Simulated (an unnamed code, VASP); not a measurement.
## One calculation of In3GaAs4, two programs

```
CELL_PARAMETERS angstrom
-2.99978 2.99978 5.99045
2.99978 -2.99978 5.99045
2.99978 2.99978 -5.99045
ATOMIC_POSITIONS crystal
Ga 0.00000 0.00000 0.00000
As 0.35701 0.35701 0.47418
As 0.11717 0.64299 0.00000
As 0.88283 0.88283 0.52582
As 0.64299 0.11717 0.00000
In 0.75000 0.25000 0.50000
In 0.50000 0.50000 0.00000
In 0.25000 0.75000 0.50000
```

Alike in both runs: task single point; functional r2SCAN; k mesh 6 × 6 × 6; occupations fermi-dirac, width 0.02 eV; no spin polarisation.

|  | VASP | unnamed code |
| --- | --- | --- |
| version | VASP 6.6.1 | unnamed code |
| potentials or method | VASP PAW PBE potentials, release 64 (Ga_d, As, In_d) | plane waves, PAW |
| plane-wave cutoff (eV) | 520 | 500 |
| valence electrons in the cell | 72 | 112 |

```tsv
	VASP	unnamed code	unnamed code less VASP
pressure (GPa)	0.0	0.0	-0.02
```

VASP's potentials were made for PBE, not for r2SCAN. The functional is the same, so the differences come from potentials, cutoffs and numerics. VASP's potentials hold 72 valence electrons a cell and the unnamed code's 112, so a difference there can come from the potentials and not from the codes.

Run times:

|  | VASP | unnamed code |
| --- | --- | --- |
| wall time | not given | 36 s |
| run on | 1 core | 2 threads |
| processor | Intel Xeon Platinum 8488C (Sapphire Rapids) | Arm Neoverse V2 |
| launch command | `mpirun -np 1 vasp_std > vasp.out` | `dft run input.yaml --threads 2 --pin off --max-ram 3686MiB --backend cpu --events-out ev --progress --plain --runs-dir out` |

Each time is that of a single run on a shared host, so it is rough. A time includes anything else that the run computed. The unnamed code was a development build.
